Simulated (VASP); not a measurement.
A run of VASP 6.6.1 is set up as follows.

Contents of INCAR:

```
SYSTEM = ScAl3N4
  PREC = Accurate
  ENCUT = 600
  EDIFF = 1E-6
  ISMEAR = 0
  SIGMA = 0.15
  LREAL = .FALSE.
  LASPH = .TRUE.
  NELM = 120
  ALGO = Normal
  ISIF = 2
  LWAVE = .FALSE.
  LCHARG = .FALSE.
  GGA = PE
  NBANDS = 30
  GGA_COMPAT = .FALSE.
```

Contents of KPOINTS:

```
Automatic mesh
0
G
  3 3 3
  0 0 0
```

File POSCAR:

```
ScAl3N4
1.0
    4.2170123654      0.0000000000      0.0000000000
    0.0000000000      4.2170123654      0.0000000000
    0.0000000000      0.0000000000      4.2170123654
Sc Al N
1 3 4
Direct
    0.5000000000      0.5000000000      0.5000000000
    0.0000000000      0.0000000000      0.5000000000
    0.0000000000      0.5000000000      0.0000000000
    0.5000000000      0.0000000000      0.0000000000
    0.0000000000      0.0000000000      0.0000000000
    0.5000000000      0.5000000000      0.0000000000
    0.5000000000      0.0000000000      0.5000000000
    0.0000000000      0.5000000000      0.5000000000
```

Potentials or basis: VASP PAW PBE potentials, release 64 (Sc_sv, Al, N).

Run with:

```bash
$ cat potpaw_PBE.64/Sc_sv/POTCAR potpaw_PBE.64/Al/POTCAR potpaw_PBE.64/N/POTCAR > POTCAR
$ mpirun -np 1 vasp_std > vasp.out
```

(1) Estimate the band gap on the k mesh.

(2) What does it give for the pressure?

Results:

(1) 2.05 eV.

(2) 0.3 GPa.

Caveat: the k points lie up to 0.50 Å⁻¹ apart; an odd mesh through Γ misses points on the zone boundary, where band edges can lie.

Time and hardware: the PBE single point behind this (8 atoms in its input) took 10 s on one MPI rank of Intel Xeon 6975P-C (Granite Rapids). The host was shared with other jobs.
